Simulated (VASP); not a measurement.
# SmBeB4 (P6/mmm) in VASP: further runs, part 3 of 3

VASP 6.6.1. The steps go on from the part before.

**5. Single point, PBE**

This run uses another cell than the first one, of 9.64 Å³/atom, 1.006 times its volume.

Input file INCAR:

```
SYSTEM = SmBeB4
  PREC = Accurate
  ENCUT = 520
  EDIFF = 1E-7
  ISMEAR = 0
  SIGMA = 0.1
  LREAL = .False.
  LASPH = .True.
  NELM = 100
  ALGO = Normal
  ISIF = 2
  LWAVE = .False.
  LCHARG = .False.
  GGA = PE
  NBANDS = 24
```

Input file KPOINTS:

```
regular mesh
0
Gamma
  12 12 6
  0 0 0
```

Input file POSCAR:

```
SmBeB4
1.0
    3.1132147868      0.0000000000      0.0000000000
   -1.5566073934      2.6961230928      0.0000000000
    0.0000000000      0.0000000000      6.8876452589
Sm Be B
1 1 4
Direct
    0.0000000000      0.0000000000      0.5000000000
    0.0000000000      0.0000000000      0.0000000000
    0.3333333333      0.6666666667      0.8033133937
    0.3333333333      0.6666666667      0.1966866063
    0.6666666667      0.3333333333      0.8033133937
    0.6666666667      0.3333333333      0.1966866063
```

Potentials or basis: VASP PAW PBE potentials, release 64 (Sm, Be, B).

Started as:

```
$ cat potpaw_PBE.64/Sm/POTCAR potpaw_PBE.64/Be/POTCAR potpaw_PBE.64/B/POTCAR > POTCAR
$ mpirun -np 1 vasp_std > vasp.out
```

OUTCAR:

```text
SYSTEM = SmBeB4
   PREC = Accurate
   ENCUT = 520
   EDIFF = 1E-7
   ISMEAR = 0
   LREAL = .False.
   LASPH = .True.
   NELM = 100
   ISIF = 2
   GGA = PE

 ion  position               nearest neighbor table
   1  0.000  0.000  0.500-   3 2.76   4 2.76   5 2.76   6 2.76   3 2.76   4 2.76   5 2.76   6 2.76
                             5 2.76   6 2.76   3 2.76   4 2.76
   2  0.000  0.000  0.000-   3 2.25   4 2.25   5 2.25   6 2.25   3 2.25   4 2.25   5 2.25   6 2.25
                             5 2.25   6 2.25   3 2.25   4 2.25
   3  0.333  0.667  0.803-   5 1.80   5 1.80   5 1.80   2 2.25   2 2.25   2 2.25   1 2.76   1 2.76
                             1 2.76
   4  0.333  0.667  0.197-   6 1.80   6 1.80   6 1.80   2 2.25   2 2.25   2 2.25   1 2.76   1 2.76
                             1 2.76
   5  0.667  0.333  0.803-   3 1.80   3 1.80   3 1.80   2 2.25   2 2.25   2 2.25   1 2.76   1 2.76
                             1 2.76
   6  0.667  0.333  0.197-   4 1.80   4 1.80   4 1.80   2 2.25   2 2.25   2 2.25   1 2.76   1 2.76
                             1 2.76

  LATTYP: Found a hexagonal cell.
 ALAT       =     3.1132147868
 C/A-ratio  =     2.2123899990

  Lattice vectors:

 A1 = (   3.1132147868,   0.0000000000,   0.0000000000)
 A2 = (  -1.5566073934,   2.6961230928,   0.0000000000)
 A3 = (   0.0000000000,   0.0000000000,   6.8876452589)

Analysis of symmetry for initial positions (statically):
=====================================================================
 Subroutine PRICEL returns:
 Original cell was already a primitive cell.

 Routine SETGRP: Setting up the symmetry group for a
 hexagonal supercell.

 Subroutine GETGRP returns: Found 24 space group operations
 (whereof 24 operations were pure point group operations)
 out of a pool of 24 trial point group operations.

The static configuration has the point symmetry D_6h.

Analysis of symmetry for dynamics (positions and initial velocities):
=====================================================================
 Subroutine PRICEL returns:
 Original cell was already a primitive cell.

 Routine SETGRP: Setting up the symmetry group for a
 hexagonal supercell.

 Subroutine GETGRP returns: Found 24 space group operations
 (whereof 24 operations were pure point group operations)
 out of a pool of 24 trial point group operations.

The dynamic configuration has the point symmetry D_6h.

 Subroutine INISYM returns: Found 24 space group operations
 (whereof 24 operations are pure point group operations),
 and found     1 'primitive' translations

----------------------------------------------------------------------------------------

                                     Primitive cell

  volume of cell :      57.8122

  direct lattice vectors                    reciprocal lattice vectors
     3.113214787  0.000000000  0.000000000     0.321211374  0.185451473  0.000000000
    -1.556607393  2.696123093  0.000000000     0.000000000  0.370902947  0.000000000
     0.000000000  0.000000000  6.887645259     0.000000000  0.000000000  0.145187501

  length of vectors
     3.113214787  3.113214787  6.887645259     0.370902947  0.370902947  0.145187501

  position of ions in fractional coordinates (direct lattice)
     0.000000000  0.000000000  0.500000000
     0.000000000  0.000000000  0.000000000
     0.333333333  0.666666667  0.803313394
     0.333333333  0.666666667  0.196686606
     0.666666667  0.333333333  0.803313394
     0.666666667  0.333333333  0.196686606

[... 36 lines left out ...]
            Coordinates               Weight
  0.000000  0.000000  0.000000      1.000000
  0.083333 -0.000000  0.000000      6.000000
  0.166667  0.000000  0.000000      6.000000
  0.250000 -0.000000  0.000000      6.000000
  0.333333 -0.000000  0.000000      6.000000
  0.416667 -0.000000  0.000000      6.000000
[... 16 lines left out ...]
  0.250000 -0.000000  0.166667     12.000000
  0.333333 -0.000000  0.166667     12.000000
 [... further k-points ...]
   k-points           NKPTS =     76   k-points in BZ     NKDIM =     76   number of bands    NBANDS=     24
   number of dos      NEDOS =    301   number of ions     NIONS =      6
   total plane-waves  NPLWV =  31104
   dimension x,y,z NGX =    24 NGY =   24 NGZ =   54
   dimension x,y,z NGXF=    48 NGYF=   48 NGZF=  108
   ions per type =               1   1   4
   NGX,Y,Z   is equivalent  to a cutoff of  12.82, 12.82, 13.03 a.u.
   NGXF,Y,Z  is equivalent  to a cutoff of  25.63, 25.63, 26.07 a.u.
 SYSTEM =  SmBeB4
   PREC   = accura    normal or accurate (medium, high low for compatibility)
   ISTART =      0    job   : 0-new  1-cont  2-samecut
   ICHARG =      2    charge: 1-file 2-atom 10-const
   ISPIN  =      1    spin polarized calculation?
   LNONCOLLINEAR =      F non collinear calculations
   LSORBIT =      F    spin-orbit coupling
   LASPH  =      T    aspherical Exc in radial PAW
   ENCUT  =  520.0 eV  38.22 Ry    6.18 a.u.   5.79  5.79 12.81*2*pi/ulx,y,z
   NELM   =    100;   NELMIN=  2; NELMDL= -5     # of ELM steps
   EDIFF  = 0.1E-06   stopping-criterion for ELM
   LREAL  =      F    real-space projection
   EDIFFG = 0.1E-05   stopping-criterion for IOM
   NSW    =      0    number of steps for IOM
   IBRION =     -1    ionic relax: 0-MD 1-quasi-New 2-CG
   NFREE  =      0    steps in history (QN), initial steepest desc. (CG)
   ISIF   =      2    stress and relaxation
   ISYM   =      2    0-nonsym 1-usesym 2-fastsym
   POTIM  = 0.5000    time-step for ionic-motion
   TEBEG  =    0.0;   TEEND  =   0.0 temperature during run
   PSTRESS=    0.0 pullay stress
   NELECT =      30.0000    total number of electrons
   NUPDOWN=      -1.0000    fix difference up-down
   EMIN   =  10.00;   EMAX   =-10.00  energy-range for DOS
   EFERMI =   0.00;   METHOD = LEGACY
   ISMEAR =     0;   SIGMA  =   0.10  broadening in eV -4-tet -1-fermi 0-gaus
   EFERMI_NEDOS =   21; number of points for ismear=-14 and -15
   IALGO  =     38    algorithm
   IMIX   =      4    mixing-type and parameters
     AMIX     =   0.40;   BMIX     =  1.00
     AMIX_MAG =   1.60;   BMIX_MAG =  1.00
  volume/ion in A,a.u.               =       9.64        65.02
  Fermi-wavevector in a.u.,A,eV,Ry     =   1.315554  2.486037 23.547368  1.730683
  Thomas-Fermi vector in A             =   2.445729
   LORBIT       =      0    0 simple, 1 ext, 2 COOP (PROOUT), +10 PAW based schemes
   GGA     = PE    functional components
   LHFCALC =     F    Hartree Fock is set to
   AEXX    =    0.0000 exact exchange contribution
   IVDW    =     0    specifies the selected vdW correction
   LEPSILON=     F    determine dielectric tensor
   LRPA    =     F    only Hartree local field effects (RPA)
 non-spin polarized calculation
 Gauss-broadening in eV      SIGMA  =   0.10
  energy-cutoff  :      520.00
  volume of cell :       57.81
 maximum number of plane-waves:      1572
 NGX is ok and might be reduce to    24
   NGX = 11   NGY = 11   NGZ = 25

 number of electron      29.9999998 magnetization

 Free energy of the ion-electron system (eV)
  ---------------------------------------------------
  ext. energy  EPLUGINS =         0.00000000
  ---------------------------------------------------
  free energy    TOTEN  =       -36.32838028 eV

  energy without entropy =      -36.24219167  energy(sigma->0) =      -36.28528598

 E-fermi :   6.0952     XC(G=0): -11.9046

 val. band max:        6.0910929980   @ k =   0.2500  -0.0000   0.3333
 cond. band min:       6.0957466546   @ k =   0.2500   0.1667   0.0000
 fundamental gap:      0.0046536566
 Fermi energy:         6.0952117506

 k-point     1 :       0.0000    0.0000    0.0000
  band No.  band energies     occupation
      1     -33.1612      2.00000
      2     -13.3337      2.00000
      3     -11.4877      2.00000
      4     -11.4877      2.00000
      5      -7.0236      2.00000
      6      -4.1760      2.00000
[... 637 lines left out ...]
     23      10.9841      0.00000
     24      12.0663      0.00000

 [... further k-points ...]
[... 5 lines left out ...]
  --------------------------------------------------------------------------------------
  -------------------------------------------------------------------------------------
  Total       -3.9196737     -3.9196737     -2.5954737      0.0000000     -0.0000000      0.0000000
  in kB     -108.6277864   -108.6277864    -71.9296000      0.0000000     -0.0000000      0.0000000
  external PRESSURE =     -96.3950576 kB  Pullay stress =       0.0000000 kB

 VOLUME and BASIS-vectors are now :
 -----------------------------------------------------------------------------
  energy-cutoff  :      520.00
  volume of cell :       57.81
      direct lattice vectors                 reciprocal lattice vectors
     3.113214787  0.000000000  0.000000000     0.321211374  0.185451473  0.000000000
    -1.556607393  2.696123093  0.000000000     0.000000000  0.370902947  0.000000000
     0.000000000  0.000000000  6.887645259     0.000000000  0.000000000  0.145187501

 POSITION                                       TOTAL-FORCE (eV/Angst)
 -----------------------------------------------------------------------------------
      0.00000      0.00000      3.44382        -0.000000      0.000000     -0.000000
      0.00000      0.00000      0.00000        -0.000000      0.000000     -0.000000
     -0.00000      1.79742      5.53294        -0.000000     -0.000000     -0.176395
     -0.00000      1.79742      1.35471        -0.000000      0.000000      0.176395
      1.55661      0.89871      5.53294         0.000000     -0.000000     -0.176395
      1.55661      0.89871      1.35471         0.000000     -0.000000      0.176395
 -----------------------------------------------------------------------------------
    total drift:                               -0.000000     -0.000000      0.000000

  FREE ENERGIE OF THE ION-ELECTRON SYSTEM (eV)
  ---------------------------------------------------
  free  energy   TOTEN  =       -36.3283802819 eV

  energy  without entropy=      -36.2421916719  energy(sigma->0) =      -36.28528598
```

Wall time 3.4 min (1 thread of Intel Xeon 6975P-C (Granite Rapids), shared host); peak memory 0.27 GiB.

Results:

| Item | Value |
| --- | --- |
| Free energy | -36.3284 eV |
| Pressure | -9.6 GPa |
| Largest force | 0.176 eV/Å |
| Band gap on the k mesh | zero (band 15 reaches 6.19 eV, above the bottom of band 16 at 5.99 eV) |

Forces on the atoms (eV/Å):
```
Sm   0.000  0.000  0.000
Be   0.000  0.000  0.000
B    0.000  0.000 -0.176
B    0.000  0.000  0.176
B    0.000  0.000 -0.176
B    0.000  0.000  0.176
```

Caveat: spin-orbit coupling is left out, which moves the levels of the heavy elements; without U or exact exchange the f levels are misplaced, which can close gaps and shift moments and volumes.

**6. The runs side by side**

| task | cell | k mesh | cutoff (eV) | gap on the mesh (eV) | pressure (GPa) | largest force (eV/Å) |
| --- | --- | --- | --- | --- | --- | --- |
| single point | a = 3.143, b = 3.143, c = 6.718 Å, angles 90.0, 90.0, 120.0°, 6 atoms | 6 × 6 × 4 | 520 | none | 9.6 | 2.47 |
| single point | a = 3.120, b = 3.120, c = 6.817 Å, angles 90.0, 90.0, 120.0°, 6 atoms | 6 × 6 × 4 | 520 | none | -9.3 | 0.23 |
| relaxation of cell and atoms | relaxed from a = 3.143, b = 3.143, c = 6.718 Å, angles 90.0, 90.0, 120.0°, 6 atoms | 6 × 6 × 4 | 600 | none | 0.5 | 0.03 |
| single point | a = 3.113, b = 3.113, c = 6.888 Å, angles 90.0, 90.0, 120.0°, 6 atoms | 12 × 12 × 6 | 520 | none | -9.6 | 0.18 |

Alike in all rows: level PBE; potentials or basis VASP PAW PBE potentials, release 64 (Sm, Be, B); no spin polarisation; smearing gaussian 0.1 eV.

Caveats: some runs use coarse meshes; spin-orbit coupling is left out, which moves the levels of the heavy elements; without U or exact exchange the f levels are misplaced, which can close gaps and shift moments and volumes; forces of over 1 eV/Å act on the atoms, so gaps and moduli don't describe the material at rest (some runs); the electronic state changed during the relaxation (some runs).

Total energies depend on the potentials used, so only differences within one code and one set of settings carry meaning.
